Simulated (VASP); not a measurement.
Set up this calculation in VASP 6.6.1, as the native input.

```
Task                               : single point
Functional                         : r2SCANh
Potentials or basis                : VASP PAW PBE potentials, release 64 (Mg, S)
Cutoff                             : 520 eV
k mesh                             : 6 × 6 × 4
Occupations                        : gaussian, width 0.01 eV
Spin                               : no spin polarisation
Dipole correction                  : no
Grid for exact exchange (PRECFOCK) : Normal
Further INCAR settings             : ALGO = Normal; EDIFF = 1e-06; NBANDS = 16
Share of exact exchange            : 0.1
```

Crystal: MgS.

```
Mg S
1.0
     4.02866    0.00000    0.00000
    -2.01433    3.48893    0.00000
     0.00000    0.00000    6.45422
Mg S
2 2
Direct
  0.66667 0.33333 0.49712
  0.33333 0.66667 0.99712
  0.33333 0.66667 0.37788
  0.66667 0.33333 0.87788
```

One way to write it, as run:

POSCAR

```
MgS
1.0
    4.0286647932      0.0000000000      0.0000000000
   -2.0143323966      3.4889260542      0.0000000000
    0.0000000000      0.0000000000      6.4542161851
Mg S
2 2
Direct
    0.6666666667      0.3333333333      0.4971196678
    0.3333333333      0.6666666667      0.9971196678
    0.3333333333      0.6666666667      0.3778793322
    0.6666666667      0.3333333333      0.8778793322
```

INCAR.step1

```
  PREC = Accurate
  ENCUT = 520
  EDIFF = 1E-5
  ISMEAR = 0
  SIGMA = 0.01
  LREAL = F
  LASPH = T
  NELM = 100
  ALGO = Normal
  ISIF = 2
  LWAVE = T
  LCHARG = F
  GGA = PE
  NBANDS = 16
```

INCAR.step2

```
  PREC = Accurate
  ENCUT = 520
  EDIFF = 1E-6
  ISMEAR = 0
  SIGMA = 0.01
  LREAL = F
  LASPH = T
  NELM = 100
  ALGO = Normal
  ISIF = 2
  LWAVE = F
  LCHARG = F
  METAGGA = R2SCAN
  LHFCALC = T
  AEXX = 0.1
  LMIXTAU = T
  PRECFOCK = Normal
  ISTART = 1
  NBANDS = 16
```

KPOINTS

```
Automatic mesh
0
Gamma
  6 6 4
```

Potentials or basis: VASP PAW PBE potentials, release 64 (Mg, S).

Launch:

```sh
$ cat potpaw_PBE.64/Mg/POTCAR potpaw_PBE.64/S/POTCAR > POTCAR
$ cp INCAR.step1 INCAR
$ mpirun -np 1 vasp_std > vasp.out
$ cp INCAR.step2 INCAR
$ mpirun -np 1 vasp_std > vasp.out
```

It gave:

```yaml
Pressure: -0.5 GPa
Band_gap_on_the_k_mesh: 4.71 eV
```

Caveat: the PAW data sets were made with another functional, which shifts forces and pressure a little.

Wall time 50 min on 1 thread of Intel(R) Xeon(R) Platinum 8488C (Sapphire Rapids), with other jobs on the host, peak memory 0.26 GiB.
